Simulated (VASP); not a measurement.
# ZrSnS4 (an interface model) in VASP: single point with revPBE+D3(BJ)

Aim: the single point of ZrSnS4 (an interface model) with revPBE+D3(BJ).

Everything below comes from runs of VASP 6.6.1. Logs are shortened: lines on timing, memory, paths and dates and some standing lists are left out, and cuts for length are marked.

**1. The cell of the first run**

The cell holds layers of an interface, 6 atoms: a = 3.644 Å, b = 3.644 Å, c = 24.060 Å, α = 90.00°, β = 90.00°, γ = 120.00°.

**2. Single point, revPBE+D3(BJ)**

Input file INCAR:

```
SYSTEM = ZrSnS4
PREC = Accurate
ENCUT = 400
EDIFF = 1E-6
ISMEAR = 0
SIGMA = 0.04
LREAL = .False.
LASPH = .True.
NELM = 120
ALGO = Normal
ISIF = 2
LWAVE = .False.
LCHARG = .True.
LDIPOL = .True.
IDIPOL = 3
DIPOL = 0.5 0.5 0.501
GGA = RE
IVDW = 12
LELF = .True.
LVHAR = .True.
LVACPOTAV = .True.
NBANDS = 34
GGA_COMPAT = .False.
NELMDL = -8
```

Input file KPOINTS:

```
regular mesh
0
Gamma
  12 12 1
  0 0 0
```

Input file POSCAR:

```
ZrSnS4
1.0
    3.6436355962      0.0000000000      0.0000000000
   -1.8218177981      3.1554809884      0.0000000000
    0.0000000000      0.0000000000     24.0600000000
S Sn Zr
4 1 1
Direct
    0.3333333333      0.6666666667      0.3195029374
    0.6666666667      0.3333333333      0.4432039615
    0.0000000000      0.0000000000      0.5592676530
    0.3333333333      0.6666666667      0.6805420437
    0.0000000000      0.0000000000      0.3814602098
    0.6666666667      0.3333333333      0.6197638430
```

Potentials or basis: VASP PAW PBE potentials, release 64 (S, Sn_d, Zr_sv).

Launch:

```
> cat potpaw_PBE.64/S/POTCAR potpaw_PBE.64/Sn_d/POTCAR potpaw_PBE.64/Zr_sv/POTCAR > POTCAR
> mpirun -np 1 vasp_std > vasp.out
```

OUTCAR:

```text
SYSTEM = ZrSnS4
   PREC = Accurate
   ENCUT = 400
   EDIFF = 1E-6
   ISMEAR = 0
   LREAL = .False.
   LASPH = .True.
   NELM = 120
   ISIF = 2
   GGA = RE
   IVDW = 12
   NELMDL = -8
 IVDW          = 12

 ion  position               nearest neighbor table
   1  0.333  0.667  0.320-   5 2.58   5 2.58   5 2.58
   2  0.667  0.333  0.443-   5 2.58   5 2.58   5 2.58
   3  0.000  0.000  0.559-   6 2.56   6 2.56   6 2.56
   4  0.333  0.667  0.681-   6 2.56   6 2.56   6 2.56
   5  0.000  0.000  0.381-   2 2.58   2 2.58   2 2.58   1 2.58   1 2.58   1 2.58
   6  0.667  0.333  0.620-   3 2.56   3 2.56   3 2.56   4 2.56   4 2.56   4 2.56

  LATTYP: Found a hexagonal cell.
 ALAT       =     3.6436355962
 C/A-ratio  =     6.6032948040

  Lattice vectors:

 A1 = (   3.6436355962,   0.0000000000,   0.0000000000)
 A2 = (  -1.8218177981,   3.1554809884,   0.0000000000)
 A3 = (   0.0000000000,   0.0000000000,  24.0600000000)

Analysis of symmetry for initial positions (statically):
=====================================================================
 Subroutine PRICEL returns:
 Original cell was already a primitive cell.

 Routine SETGRP: Setting up the symmetry group for a
 hexagonal supercell.

 Subroutine GETGRP returns: Found  6 space group operations
 (whereof  6 operations were pure point group operations)
 out of a pool of 24 trial point group operations.

The static configuration has the point symmetry C_3v.

Analysis of symmetry for dynamics (positions and initial velocities):
=====================================================================
 Subroutine PRICEL returns:
 Original cell was already a primitive cell.

 Routine SETGRP: Setting up the symmetry group for a
 hexagonal supercell.

 Subroutine GETGRP returns: Found  6 space group operations
 (whereof  6 operations were pure point group operations)
 out of a pool of 24 trial point group operations.

The dynamic configuration has the point symmetry C_3v.

 Subroutine INISYM returns: Found  6 space group operations
 (whereof  6 operations are pure point group operations),
 and found     1 'primitive' translations

----------------------------------------------------------------------------------------

                                     Primitive cell

  volume of cell :     276.6280

  direct lattice vectors                    reciprocal lattice vectors
     3.643635596  0.000000000  0.000000000     0.274451156  0.158454449  0.000000000
    -1.821817798  3.155480988  0.000000000     0.000000000  0.316908897  0.000000000
     0.000000000  0.000000000 24.060000000     0.000000000  0.000000000  0.041562760

  length of vectors
     3.643635596  3.643635596 24.060000000     0.316908897  0.316908897  0.041562760

  position of ions in fractional coordinates (direct lattice)
     0.333333333  0.666666667  0.319502937
     0.666666667  0.333333333  0.443203961
     0.000000000  0.000000000  0.559267653
     0.333333333  0.666666667  0.680542044
     0.000000000  0.000000000  0.381460210
     0.666666667  0.333333333  0.619763843

  ion indices of the primitive-cell ions
   primitive index   ion index
                 1           1
                 2           2
                 3           3
                 4           4
                 5           5
                 6           6

----------------------------------------------------------------------------------------

 KPOINTS: regular mesh

Automatic generation of k-mesh.
 Grid dimensions read from file:
 generate k-points for:   12   12    1

 Generating k-lattice:

  Cartesian coordinates                     Fractional coordinates (reciprocal lattice)
     0.022870930  0.013204537  0.000000000     0.083333333  0.000000000  0.000000000
     0.000000000  0.026409075  0.000000000     0.000000000  0.083333333  0.000000000
     0.000000000  0.000000000  0.041562760     0.000000000  0.000000000  1.000000000

  Length of vectors
     0.026409075  0.026409075  0.041562760

  Shift w.r.t. Gamma in fractional coordinates (k-lattice)
     0.000000000  0.000000000  0.000000000

 Subroutine IBZKPT returns following result:
 ===========================================

 Found     19 irreducible k-points:

 Following reciprocal coordinates:
            Coordinates               Weight
  0.000000  0.000000  0.000000      1.000000
  0.083333 -0.000000  0.000000      6.000000
  0.166667 -0.000000  0.000000      6.000000
  0.250000 -0.000000  0.000000      6.000000
  0.333333  0.000000  0.000000      6.000000
  0.416667 -0.000000  0.000000      6.000000
[... 11 lines left out ...]
  0.333333  0.250000  0.000000     12.000000
  0.333333  0.333333  0.000000      2.000000
   k-points           NKPTS =     19   k-points in BZ     NKDIM =     19   number of bands    NBANDS=     34
   number of dos      NEDOS =    301   number of ions     NIONS =      6
   total plane-waves  NPLWV =  92160
   dimension x,y,z NGX =    24 NGY =   24 NGZ =  160
   dimension x,y,z NGXF=    48 NGYF=   48 NGZF=  320
   ions per type =               4   1   1
   NGX,Y,Z   is equivalent  to a cutoff of  10.95, 10.95, 11.06 a.u.
   NGXF,Y,Z  is equivalent  to a cutoff of  21.90, 21.90, 22.11 a.u.
 SYSTEM =  ZrSnS4
   PREC   = accura    normal or accurate (medium, high low for compatibility)
   ISTART =      0    job   : 0-new  1-cont  2-samecut
   ICHARG =      2    charge: 1-file 2-atom 10-const
   ISPIN  =      1    spin polarized calculation?
   LNONCOLLINEAR =      F non collinear calculations
   LSORBIT =      F    spin-orbit coupling
   LASPH  =      T    aspherical Exc in radial PAW
   ENCUT  =  400.0 eV  29.40 Ry    5.42 a.u.   5.94  5.94 39.24*2*pi/ulx,y,z
   NELM   =    120;   NELMIN=  2; NELMDL= -8     # of ELM steps
   EDIFF  = 0.1E-05   stopping-criterion for ELM
   LREAL  =      F    real-space projection
   EDIFFG = 0.1E-04   stopping-criterion for IOM
   NSW    =      0    number of steps for IOM
   IBRION =     -1    ionic relax: 0-MD 1-quasi-New 2-CG
   NFREE  =      0    steps in history (QN), initial steepest desc. (CG)
   ISIF   =      2    stress and relaxation
   ISYM   =      2    0-nonsym 1-usesym 2-fastsym
   POTIM  = 0.5000    time-step for ionic-motion
   TEBEG  =    0.0;   TEEND  =   0.0 temperature during run
   PSTRESS=    0.0 pullay stress
   NELECT =      50.0000    total number of electrons
   NUPDOWN=      -1.0000    fix difference up-down
   EMIN   =  10.00;   EMAX   =-10.00  energy-range for DOS
   EFERMI =   0.00;   METHOD = LEGACY
   ISMEAR =     0;   SIGMA  =   0.04  broadening in eV -4-tet -1-fermi 0-gaus
   EFERMI_NEDOS =   21; number of points for ismear=-14 and -15
   IALGO  =     38    algorithm
   IMIX   =      4    mixing-type and parameters
     AMIX     =   0.40;   BMIX     =  1.00
     AMIX_MAG =   1.60;   BMIX_MAG =  1.00
  volume/ion in A,a.u.               =      46.10       311.13
  Fermi-wavevector in a.u.,A,eV,Ry     =   0.925620  1.749168 11.657099  0.856773
  Thomas-Fermi vector in A             =   2.051494
   LORBIT       =      0    0 simple, 1 ext, 2 COOP (PROOUT), +10 PAW based schemes
   GGA     = RE    functional components
   LHFCALC =     F    Hartree Fock is set to
   AEXX    =    0.0000 exact exchange contribution
   IVDW    =    12    specifies the selected vdW correction
   LEPSILON=     F    determine dielectric tensor
   LRPA    =     F    only Hartree local field effects (RPA)
 non-spin polarized calculation
 Gauss-broadening in eV      SIGMA  =   0.04
  energy-cutoff  :      400.00
  volume of cell :      276.63
 maximum number of plane-waves:      5070
 NGX is ok and might be reduce to    24
   NGX = 11   NGY = 11   NGZ = 79

 dipolmoment           0.000000      0.000000      0.001351 electrons x Angstroem

 number of electron      50.0000011 magnetization

 dipolmoment           0.000000      0.000000     -0.004873 electrons x Angstroem

 Free energy of the ion-electron system (eV)
  ---------------------------------------------------
  ext. energy  EPLUGINS =         0.00000000
  ---------------------------------------------------
  free energy    TOTEN  =       -32.79736647 eV

  energy without entropy =      -32.79736647  energy(sigma->0) =      -32.79736647

 E-fermi :  -0.5861     XC(G=0):  -5.0516

 val. band max:       -0.9229419763   @ k =   0.0000   0.0000   0.0000
 cond. band min:       0.1283636934   @ k =   0.5000  -0.0000   0.0000
 fundamental gap:      1.0513056696
 Fermi energy:        -0.5860816986

 k-point     1 :       0.0000    0.0000    0.0000
  band No.  band energies     occupation
      1     -49.7736      2.00000
      2     -27.8434      2.00000
      3     -27.6778      2.00000
      4     -27.6778      2.00000
      5     -21.9872      2.00000
      6     -21.9872      2.00000
[... 26 lines left out ...]
     33       4.3819      0.00000
     34       4.3819      0.00000

 k-point     2 :       0.0833   -0.0000    0.0000
  band No.  band energies     occupation
      1     -49.7722      2.00000
      2     -27.8393      2.00000
      3     -27.6969      2.00000
      4     -27.6819      2.00000
      5     -21.9911      2.00000
      6     -21.9827      2.00000
[... 26 lines left out ...]
     33       4.2860      0.00000
     34       4.5479      0.00000

 k-point     3 :       0.1667   -0.0000    0.0000
  band No.  band energies     occupation
      1     -49.7684      2.00000
      2     -27.8281      2.00000
      3     -27.7485      2.00000
      4     -27.6930      2.00000
      5     -22.0034      2.00000
      6     -21.9716      2.00000
[... 26 lines left out ...]
     33       4.6490      0.00000
     34       4.9502      0.00000

 k-point     4 :       0.2500   -0.0000    0.0000
  band No.  band energies     occupation
      1     -49.7633      2.00000
      2     -27.8219      2.00000
      3     -27.8089      2.00000
      4     -27.7082      2.00000
      5     -22.0223      2.00000
      6     -21.9599      2.00000
[... 26 lines left out ...]
     33       5.1696      0.00000
     34       5.3242      0.00000

 k-point     5 :       0.3333    0.0000    0.0000
  band No.  band energies     occupation
      1     -49.7581      2.00000
      2     -27.8875      2.00000
      3     -27.7961      2.00000
      4     -27.7232      2.00000
      5     -22.0424      2.00000
      6     -21.9539      2.00000
[... 436 lines left out ...]
 k-point    17 :       0.2500    0.2500    0.0000
  band No.  band energies     occupation
      1     -49.7530      2.00000
      2     -27.9011      2.00000
      3     -27.7956      2.00000
      4     -27.7790      2.00000
      5     -22.0303      2.00000
      6     -21.9780      2.00000
[... 26 lines left out ...]
     33       5.4043      0.00000
     34       5.9351      0.00000

 k-point    18 :       0.3333    0.2500    0.0000
  band No.  band energies     occupation
      1     -49.7511      2.00000
      2     -27.9031      2.00000
      3     -27.8222      2.00000
      4     -27.7755      2.00000
      5     -22.0266      2.00000
      6     -21.9867      2.00000
[... 26 lines left out ...]
     33       5.2735      0.00000
     34       6.1451      0.00000

 k-point    19 :       0.3333    0.3333    0.0000
  band No.  band energies     occupation
      1     -49.7504      2.00000
      2     -27.8686      2.00000
      3     -27.8678      2.00000
      4     -27.7736      2.00000
      5     -22.0077      2.00000
      6     -22.0066      2.00000
[... 26 lines left out ...]
     33       5.2383      0.00000
     34       6.4755      0.00000

------------------------ aborting loop because EDIFF is reached ----------------------------------------

 Edisp (eV)   -3.43578

 E8    (eV) :    -2.3919

  FORCE on cell =-STRESS in cart. coord.  units (eV):
  Direction    XX          YY          ZZ          XY          YZ          ZX
  --------------------------------------------------------------------------------------
  -------------------------------------------------------------------------------------
  Total      -0.30214    -0.30214    -0.10029     0.00000     0.00000    -0.00000
  in kB      -1.74996    -1.74996    -0.58089     0.00000     0.00000    -0.00000
  external pressure =       -1.36 kB  Pullay stress =        0.00 kB

 VOLUME and BASIS-vectors are now :
 -----------------------------------------------------------------------------
  energy-cutoff  :      400.00
  volume of cell :      276.63
      direct lattice vectors                 reciprocal lattice vectors
     3.643635596  0.000000000  0.000000000     0.274451156  0.158454449  0.000000000
    -1.821817798  3.155480988  0.000000000     0.000000000  0.316908897  0.000000000
     0.000000000  0.000000000 24.060000000     0.000000000  0.000000000  0.041562760

 POSITION                                       TOTAL-FORCE (eV/Angst)
 -----------------------------------------------------------------------------------
     -0.00000      2.10365      7.68724         0.000000     -0.000000      0.010476
      1.82182      1.05183     10.66349        -0.000000     -0.000000     -0.009756
      0.00000      0.00000     13.45598        -0.000000     -0.000000     -0.003962
     -0.00000      2.10365     16.37384        -0.000000      0.000000      0.007180
      0.00000      0.00000      9.17793        -0.000000     -0.000000     -0.001510
      1.82182      1.05183     14.91152         0.000000      0.000000     -0.002428
 -----------------------------------------------------------------------------------
    total drift:                               -0.000000     -0.000000      0.000097

  FREE ENERGIE OF THE ION-ELECTRON SYSTEM (eV)
  ---------------------------------------------------
  free  energy   TOTEN  =       -36.2331455214 eV

  energy  without entropy=      -36.2331455214  energy(sigma->0) =      -36.23314552

 vacuum level on the upper side and lower side of the slab         5.411         5.488
```

Wall time 5.3 min (1 thread of Intel Xeon (Emerald Rapids), shared host); peak memory 0.36 GiB.

Results:

* Free energy: -36.2331 eV
* Largest force: 0.010 eV/Å
* Band gap on the k mesh: 1.05 eV (least direct gap 1.56 eV)
* Dispersion energy per atom: -0.573 eV

Forces on the atoms (eV/Å):
```
S    0.000  0.000  0.010
S    0.000  0.000 -0.010
S    0.000  0.000 -0.004
S    0.000  0.000  0.007
Sn   0.000  0.000 -0.002
Zr   0.000  0.000 -0.002
```

Caveat: the PAW data sets were made with another functional, which shifts forces and pressure a little; spin-orbit coupling is left out, which moves the levels of the heavy elements.
